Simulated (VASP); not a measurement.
A run of VASP 6.6.1:

The input POSCAR:

```
C30O
1.0
   -3.5716218665      3.5716218665      3.5716218665
    3.5716218665     -3.5716218665      3.5716218665
    3.5716218665      3.5716218665     -3.5716218665
C O
30 1
Direct
    0.0035343383     -0.0002511647      0.0043307270
    0.0035048270      0.2540427959      0.7551830350
   -0.0010481897      0.5012635221      0.4956382460
   -0.0037605439      0.7456405632      0.2489433705
    0.2504468961     -0.0024192253      0.7510822786
    0.2507316599      0.2494936485      0.4956639099
    0.2470003045      0.7427447006      0.0083648258
    0.5098115533      0.0065263367      0.4979812248
    0.4951308954      0.2467845880      0.2489603657
    0.4922001591      0.4975165328      0.0083874672
    0.5009713853      0.7514759096      0.7924570182
    0.7538230609      0.0043624479      0.2543318943
    0.7492112976      0.2540616959      0.0043097320
    0.7470547718      0.5009802961      0.7511005039
    0.7559911826      0.7603395486      0.4980019340
    0.0011733760      0.0010560732      0.7521216739
    0.0003176479      0.2508595251      0.4991464793
   -0.0235177041      0.5005383279      0.2476551462
   -0.0029361969      0.7453865665     -0.0007597256
    0.2516850327     -0.0045987993      0.5023060784
    0.2500237842      0.2270219043      0.2476788014
    0.2470103970      0.4975368928     -0.0103625078
    0.2560388452      0.7485854231      0.7496816280
    0.5032799018      0.0036292977      0.2493608113
    0.4948603512      0.2475963071     -0.0007552077
    0.4980605668      0.5065698472      0.7496797208
    0.7490314959     -0.0004389471      0.0030974587
    0.7505126424      0.2517058665      0.7521006174
    0.7448644430      0.5022487407      0.5023354812
    0.7530733989      0.7537965814      0.2493629814
    0.5207483133      0.7713223220      0.4662391357
```

INCAR.step1

```
PREC = Accurate
ENCUT = 580
ISMEAR = -1
SIGMA = 0.01
LREAL = Auto
LASPH = T
NELM = 120
NBANDS = 84
NELECT = 128.0
GGA = PE
ALGO = Normal
EDIFF = 1E-5
LWAVE = T
LCHARG = F
GGA_COMPAT = F
```

Contents of INCAR.step2:

```
PREC = Accurate
ENCUT = 580
EDIFF = 1E-6
ISMEAR = -1
SIGMA = 0.01
LREAL = Auto
LASPH = T
NELM = 120
ALGO = Normal
ISIF = 2
LWAVE = F
LCHARG = F
METAGGA = R2SCAN
LMIXTAU = T
NBANDS = 84
NELECT = 128.0
ISTART = 1
GGA_COMPAT = F
```

KPOINTS

```
Automatic mesh
0
Gamma
  1 1 1
  0.25 0.25 0.25
```

Potentials or basis: VASP PAW PBE potentials, release 64 (C, O).

The run is started by

```bash
$ cat potpaw_PBE.64/C/POTCAR potpaw_PBE.64/O/POTCAR > POTCAR
$ cp INCAR.step1 INCAR
$ mpirun -np 1 vasp_std > vasp.out
$ cp INCAR.step2 INCAR
$ mpirun -np 1 vasp_std > vasp.out
```

Hardware: 1 thread of Intel(R) Xeon(R) Processor (Emerald Rapids) (shared host).

Task: Estimate the wall time of this run.

Result: It took 3.9 min on 1 thread of Intel(R) Xeon(R) Processor (Emerald Rapids) (shared host), peak memory 0.37 GiB. Counts: k points 1.
